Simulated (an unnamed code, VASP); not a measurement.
CaB6: VASP beside the unnamed code

```xyz
7
Lattice="4.1890 0.0000 0.0000 0.0000 4.1890 0.0000 0.0000 0.0000 4.1890" Properties=species:S:1:pos:R:3 pbc="T T T"
Ca    0.0000    0.0000    0.0000
B     0.8477    2.0945    2.0945
B     2.0945    0.8477    2.0945
B     3.3413    2.0945    2.0945
B     2.0945    3.3413    2.0945
B     2.0945    2.0945    0.8477
B     2.0945    2.0945    3.3413
```

Alike in both runs: functional PBE; k mesh 8 × 8 × 8; occupations gaussian, width 0.01 eV; no spin polarisation.

The unnamed code relaxed the structure, and its values are those at the end. VASP's run is a single point on that final structure, the one shown.

|  | VASP | unnamed code |
| --- | --- | --- |
| version | VASP 6.6.1 | unnamed code |
| potentials or method | VASP PAW PBE potentials, release 64 (Ca_sv, B) | scalar-relativistic, plane waves, PAW |
| plane-wave cutoff (eV) | 520 | 420 |
| valence electrons in the cell | 28 | 28 |

|  | VASP | unnamed code | unnamed code less VASP |
| --- | --- | --- | --- |
| gap on the k mesh at the Fermi level (eV) | 0.06 | 0.06 | -0.002 |
| least direct gap on the mesh (eV) | 0.06 | 0.06 | -0.002 |
| pressure (GPa) | -4.1 | -4.2 | -0.10 |
| rms of the force components (eV/Å) | 0.008 | 0.000 | -0.0076 |

The unnamed code's warnings: stress scf threshold loose.

How long it took:

- unnamed code: 6.7 s of wall time on 1 thread of an Intel Xeon at 2.3 GHz, started by `dft run input.yaml --threads 1 --pin off --max-ram 2560MiB --backend cpu --events-out ev --progress --plain --runs-dir out`.

Each run was timed once on a host shared with other jobs, which can slow it. The unnamed code's time covers its whole relaxation, of 4 steps. The unnamed code was a development build. These times show the scale of the cost.
